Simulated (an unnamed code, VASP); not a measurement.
# One calculation of ZnO, two programs

```
Zn O
1.0
    -1.63955    2.83979    0.00000
     0.00000    0.00000    5.29399
     4.91866    2.83979    0.00000
Zn O
4 4
Direct
  0.50000 0.99848 0.16667
  0.00000 0.99848 0.66667
  0.00000 0.49848 0.33333
  0.50000 0.49848 0.83333
  0.50000 0.37752 0.16667
  0.00000 0.37752 0.66667
  0.00000 0.87752 0.33333
  0.50000 0.87752 0.83333
```

Alike in both runs: task single point; functional PBE; k mesh 9 × 6 × 6; occupations fermi-dirac, width 0.02 eV; no spin polarisation.

|  | VASP | unnamed code |
| --- | --- | --- |
| version | VASP 6.6.1 | unnamed code |
| potentials or method | VASP PAW PBE potentials, release 64 (Zn, O), cutoff 520 eV | all-electron LAPW, scalar-relativistic |

VASP gave:

```
gap on the k mesh at the Fermi level (eV) : 0.73
pressure (GPa)                            : 0.9
```

Estimate the unnamed code's values.

gap on the k mesh at the Fermi level (eV): 0.76; pressure (GPa): -0.1.

The unnamed code ran all-electron here, and VASP with PAW potentials.

Time and hardware:

- unnamed code: 7.0 min of wall time on 1 thread of an Intel Xeon Platinum 8488C (Sapphire Rapids), started by `dft run input.yaml --threads 1 --pin off --max-ram 3584MiB --backend cpu --events-out ev --progress --plain --runs-dir out`.

Each time is that of a single run on a host shared with other jobs, which can slow it. A time includes anything else that the run computed. The unnamed code was a development build. These times show the scale of the cost.
